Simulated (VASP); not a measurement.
# Sr (Fm-3m) in VASP: a series of runs

Sr is run at these levels: PBE; tasks: single point.

Program: VASP 6.6.1. These are calculated values, not measurements. Logs are shortened: lines on timing, memory, paths and dates and some standing lists are left out, and cuts for length are marked.

**1. The cell of the first run**

Symmetry: Fm-3m, No. 225, cubic system. Conventional cell: a = 6.118 Å, b = 6.118 Å, c = 6.118 Å, α = 90.00°, β = 90.00°, γ = 90.00°. Sr (site symmetry m-3m) has 12 Sr at 4.33 Å within 5.7 Å.

**2. Single point, PBE (57.24 Å³/atom)**

Contents of INCAR:

```
PREC = Accurate
ENCUT = 520
EDIFF = 1E-7
ISMEAR = -1
SIGMA = 0.1
LREAL = False
LASPH = True
NELM = 80
ALGO = Normal
ISIF = 2
LWAVE = False
LCHARG = False
GGA = PE
NBANDS = 11
```

Contents of KPOINTS:

```
Automatic mesh
0
Gamma
  15 15 15
```

Contents of POSCAR:

```
Sr
1.0
    0.0000000000      3.0588665428      3.0588665428
    3.0588665428      0.0000000000      3.0588665428
    3.0588665428      3.0588665428      0.0000000000
Sr
1
Direct
    0.0000000000      0.0000000000      0.0000000000
```

Potentials or basis: VASP PAW PBE potentials, release 64 (Sr_sv).

On the command line:

```
> cat potpaw_PBE.64/Sr_sv/POTCAR > POTCAR
> mpirun -np 1 vasp_std > vasp.out
```

OUTCAR:

```text
PREC = Accurate
   ENCUT = 520
   EDIFF = 1E-7
   ISMEAR = -1
   LREAL = False
   LASPH = True
   NELM = 80
   ISIF = 2
   GGA = PE

 ion  position               nearest neighbor table
   1  0.000  0.000  0.000-

  LATTYP: Found a face centered cubic cell.
 ALAT       =     6.1177330856

  Lattice vectors:

 A1 = (   0.0000000000,   3.0588665428,   3.0588665428)
 A2 = (   3.0588665428,   0.0000000000,   3.0588665428)
 A3 = (   3.0588665428,   3.0588665428,   0.0000000000)

Analysis of symmetry for initial positions (statically):
=====================================================================
 Subroutine PRICEL returns:
 Original cell was already a primitive cell.

 Routine SETGRP: Setting up the symmetry group for a
 face centered cubic supercell.

 Subroutine GETGRP returns: Found 48 space group operations
 (whereof 48 operations were pure point group operations)
 out of a pool of 48 trial point group operations.

The static configuration has the point symmetry O_h .

Analysis of symmetry for dynamics (positions and initial velocities):
=====================================================================
 Subroutine PRICEL returns:
 Original cell was already a primitive cell.

 Routine SETGRP: Setting up the symmetry group for a
 face centered cubic supercell.

 Subroutine GETGRP returns: Found 48 space group operations
 (whereof 48 operations were pure point group operations)
 out of a pool of 48 trial point group operations.

The dynamic configuration has the point symmetry O_h .

 Subroutine INISYM returns: Found 48 space group operations
 (whereof 48 operations are pure point group operations),
 and found     1 'primitive' translations

----------------------------------------------------------------------------------------

                                     Primitive cell

  volume of cell :      57.2416

  direct lattice vectors                    reciprocal lattice vectors
     0.000000000  3.058866543  3.058866543    -0.163459240  0.163459240  0.163459240
     3.058866543  0.000000000  3.058866543     0.163459240 -0.163459240  0.163459240
     3.058866543  3.058866543  0.000000000     0.163459240  0.163459240 -0.163459240

  length of vectors
     4.325890550  4.325890550  4.325890550     0.283119708  0.283119708  0.283119708

[... 79 lines left out ...]
   LREAL  =      F    real-space projection
   EDIFFG = 0.1E-05   stopping-criterion for IOM
   NSW    =      0    number of steps for IOM
   IBRION =     -1    ionic relax: 0-MD 1-quasi-New 2-CG
   NFREE  =      0    steps in history (QN), initial steepest desc. (CG)
   ISIF   =      2    stress and relaxation
   ISYM   =      2    0-nonsym 1-usesym 2-fastsym
   POTIM  = 0.5000    time-step for ionic-motion
   TEBEG  =    0.0;   TEEND  =   0.0 temperature during run
   PSTRESS=    0.0 pullay stress
   NELECT =      10.0000    total number of electrons
   NUPDOWN=      -1.0000    fix difference up-down
   EMIN   =  10.00;   EMAX   =-10.00  energy-range for DOS
   EFERMI =   0.00;   METHOD = LEGACY
   ISMEAR =    -1;   SIGMA  =   0.10  broadening in eV -4-tet -1-fermi 0-gaus
   EFERMI_NEDOS =   21; number of points for ismear=-14 and -15
   IALGO  =     38    algorithm
   IMIX   =      4    mixing-type and parameters
     AMIX     =   0.40;   BMIX     =  1.00
     AMIX_MAG =   1.60;   BMIX_MAG =  1.00
  volume/ion in A,a.u.               =      57.24       386.29
  Fermi-wavevector in a.u.,A,eV,Ry     =   0.915175  1.729431 11.395503  0.837546
  Thomas-Fermi vector in A             =   2.039887
   LORBIT       =      0    0 simple, 1 ext, 2 COOP (PROOUT), +10 PAW based schemes
   GGA     = PE    functional components
   LHFCALC =     F    Hartree Fock is set to
   AEXX    =    0.0000 exact exchange contribution
   IVDW    =     0    specifies the selected vdW correction
   LEPSILON=     F    determine dielectric tensor
   LRPA    =     F    only Hartree local field effects (RPA)
 non-spin polarized calculation
  energy-cutoff  :      520.00
  volume of cell :       57.24
 maximum number of plane-waves:      1562
   NGX = 17   NGY = 17   NGZ = 17

 number of electron      10.0000000 magnetization

 Free energy of the ion-electron system (eV)
  ---------------------------------------------------
  ext. energy  EPLUGINS =         0.00000000
  ---------------------------------------------------
  free energy    TOTEN  =        -1.65637980 eV

  energy without entropy =       -1.61270853  energy(sigma->0) =       -1.63454416

 E-fermi :   1.4242     XC(G=0):  -7.2304

 val. band max:        1.4078389727   @ k =  -0.3333   0.4000   0.2000
 cond. band min:       1.4449589097   @ k =  -0.3333   0.4000   0.0667
 fundamental gap:      0.0371199369
 Fermi energy:         1.4242002769

 k-point     1 :       0.0000    0.0000    0.0000
  band No.  band energies     occupation
      1     -35.2488      2.00000
      2     -17.1428      2.00000
      3     -17.1428      2.00000
      4     -17.1428      2.00000
      5      -2.1348      2.00000
      6       3.7486      0.00000
      7       3.7486      0.00000
      8       3.7486      0.00000
      9       5.1529      0.00000
     10       5.1529      0.00000
     11       8.4295      0.00000
[... 309 lines left out ...]
 k-point    24 :       0.2000    0.1333    0.0000
  band No.  band energies     occupation
      1     -35.2448      2.00000
      2     -17.1906      2.00000
      3     -17.1583      2.00000
      4     -17.1569      2.00000
      5      -1.5326      2.00000
      6       3.0291      0.00000
      7       3.9576      0.00000
      8       4.0170      0.00000
      9       4.3808      0.00000
     10       5.3552      0.00000
     11       9.3752      0.00000

 [... further k-points ...]

------------------------ aborting loop because EDIFF is reached ----------------------------------------

  FORCE on cell =-STRESS in cart. coord.  units (eV):
  Direction    XX          YY          ZZ          XY          YZ          ZX
  --------------------------------------------------------------------------------------
  -------------------------------------------------------------------------------------
  Total       -0.1520233     -0.1520233     -0.1520233      0.0000000     -0.0000000      0.0000000
  in kB       -4.2550952     -4.2550952     -4.2550952      0.0000000     -0.0000000      0.0000000
  external PRESSURE =      -4.2550952 kB  Pullay stress =       0.0000000 kB

 VOLUME and BASIS-vectors are now :
 -----------------------------------------------------------------------------
  energy-cutoff  :      520.00
  volume of cell :       57.24
      direct lattice vectors                 reciprocal lattice vectors
     0.000000000  3.058866543  3.058866543    -0.163459240  0.163459240  0.163459240
     3.058866543  0.000000000  3.058866543     0.163459240 -0.163459240  0.163459240
     3.058866543  3.058866543  0.000000000     0.163459240  0.163459240 -0.163459240

 POSITION                                       TOTAL-FORCE (eV/Angst)
 -----------------------------------------------------------------------------------
      0.00000      0.00000      0.00000         0.000000     -0.000000      0.000000
 -----------------------------------------------------------------------------------
    total drift:                                0.000000      0.000000      0.000000

  FREE ENERGIE OF THE ION-ELECTRON SYSTEM (eV)
  ---------------------------------------------------
  free  energy   TOTEN  =        -1.6563797984 eV

  energy  without entropy=       -1.6127085308  energy(sigma->0) =       -1.63454416
```

OSZICAR:

```text
N       E                     dE             d eps       ncg     rms          rms(c)
DAV:   1     0.373007224041E+02    0.37301E+02   -0.47700E+03  2640   0.785E+02
DAV:   2     0.341531563037E-01   -0.37267E+02   -0.36687E+02  3077   0.152E+02
DAV:   3    -0.157456953536E+01   -0.16087E+01   -0.15894E+01  3926   0.239E+01
DAV:   4    -0.165091572329E+01   -0.76346E-01   -0.76057E-01  3428   0.469E+00
DAV:   5    -0.165301825131E+01   -0.21025E-02   -0.21024E-02  3786   0.578E-01    0.110E+01
DAV:   6    -0.165503232417E+01   -0.20141E-02   -0.69362E-03  3097   0.944E-01    0.622E+00
DAV:   7    -0.165635670876E+01   -0.13244E-02   -0.11887E-02  2857   0.123E+00    0.293E-01
DAV:   8    -0.165634590311E+01    0.10806E-04   -0.13944E-03  3986   0.224E-01    0.693E-02
DAV:   9    -0.165636825495E+01   -0.22352E-04   -0.31027E-05  3251   0.397E-02    0.279E-02
DAV:  10    -0.165638036596E+01   -0.12111E-04   -0.56710E-06  3074   0.197E-02    0.492E-03
DAV:  11    -0.165637990562E+01    0.46034E-06   -0.34869E-07  3378   0.458E-03    0.290E-03
DAV:  12    -0.165637972747E+01    0.17815E-06   -0.80503E-08  2296   0.178E-03    0.195E-03
DAV:  13    -0.165637979840E+01   -0.70924E-07   -0.17532E-08  1557   0.917E-04
   1 F= -.16563798E+01 E0= -.16345442E+01  d E =-.436713E-01
```

Wall time 24 s (1 thread of Intel Xeon 8481C, shared host); peak memory 0.22 GiB.

What came out:

* Free energy: -1.6564 eV
* Pressure: -0.4 GPa
* Band gap on the k mesh: zero (bands 5 and 6 overlap by 0.07 eV)

**3. Single point, PBE (59.44 Å³/atom)**

This run uses another cell than the first one, of 59.44 Å³/atom.

Contents of INCAR:

```
SYSTEM = Sr
PREC     = Accurate       ! precision mode
ENCUT    = 520            ! plane-wave cutoff, eV
EDIFF    = 1E-7           ! SCF threshold, eV
ISMEAR   = -1             ! smearing method
SIGMA    = 0.1            ! smearing width, eV
LREAL    = .False.        ! projectors in reciprocal space
LASPH    = .True.         ! aspherical terms in the spheres
NELM     = 60             ! most SCF steps
ALGO     = Normal         ! electronic algorithm
ISIF     = 2              ! what is computed and relaxed
LWAVE    = .False.        ! write WAVECAR
LCHARG   = .False.        ! write CHGCAR
GGA      = PE             ! functional
NBANDS   = 11             ! bands
```

Contents of KPOINTS:

```
regular mesh
0
Gamma
  15 15 15
  0 0 0
```

Contents of POSCAR:

```
Sr
1.0
    0.0000000000      3.0975904833      3.0975904833
    3.0975904833      0.0000000000      3.0975904833
    3.0975904833      3.0975904833      0.0000000000
Sr
1
Direct
    0.0000000000      0.0000000000      0.0000000000
```

Potentials or basis: VASP PAW PBE potentials, release 64 (Sr_sv).

On the command line:

```
> cat potpaw_PBE.64/Sr_sv/POTCAR > POTCAR
> mpirun -np 1 vasp_std > vasp.out
```

Run time: 40 s. Hardware: 1 thread of Intel Xeon 8481C, shared host; peak memory 0.25 GiB.

It converged, with:

- Free energy: -1.6480 eV
- Pressure: -0.8 GPa
- Band gap on the k mesh: zero (bands 5 and 6 overlap by 0.11 eV)

Levels at points of the mesh, in eV from the Fermi level:
```tsv
k point	band 2	band 3	band 4	band 5	band 6	band 7	band 8	band 9
(0.00, 0.00, 0.00)	-18.64	-18.64	-18.64	-3.50	2.29	2.29	2.29	3.63
```

The gap in the log of VASP goes by the Fermi energy; the results here count the filled bands.